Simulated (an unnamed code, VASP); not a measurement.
Al: VASP beside the unnamed code

```xyz
1
Lattice="0.0000 2.0250 2.0250 2.0250 0.0000 2.0250 2.0250 2.0250 0.0000" Properties=species:S:1:pos:R:3 pbc="T T T"
Al    0.0000    0.0000    0.0000
```

Alike in both runs: task relaxation of cell and atoms; functional LDA; k mesh 34 × 34 × 34; occupations gaussian, width 0.1 eV; no spin polarisation.

|  | VASP | unnamed code |
| --- | --- | --- |
| version | VASP 6.6.1 | unnamed code |
| potentials or method | VASP PAW LDA potentials, release 64 (Al) | scalar-relativistic, plane waves, PAW |
| plane-wave cutoff (eV) | 600 | 420 |
| valence electrons in the cell | 3 | 3 |

The unnamed code gave:

| Item | Value |
| --- | --- |
| gap on the k mesh at the Fermi level, each at its own relaxed structure (eV) | none |
| relaxed volume (Å³/atom) | 15.79 |
| relaxed cell length with the largest relative difference (Å) | 2.816 |

Q: Estimate VASP's values.

A: gap on the k mesh at the Fermi level, each at its own relaxed structure (eV): none; relaxed volume (Å³/atom): 15.81; relaxed cell length with the largest relative difference (Å): 2.817.

LDA's correlation is that of Perdew and Zunger in VASP and of Perdew and Wang (1992) in the unnamed code. A gap of «none» marks a metal or a gap that the smearing closes.

Cost of the runs:

- unnamed code: 4.8 s of wall time on 8 threads of an AMD EPYC 7R43 (Zen 3), started by `dft run input.yaml --threads 8 --pin off --max-ram 16384MiB --backend cpu --events-out ev --progress --plain --runs-dir out`.

Each run was timed once on a host shared with other jobs, which can slow it. The unnamed code's time covers its whole relaxation, of 5 steps. The unnamed code was a development build. These times show the scale of the cost.
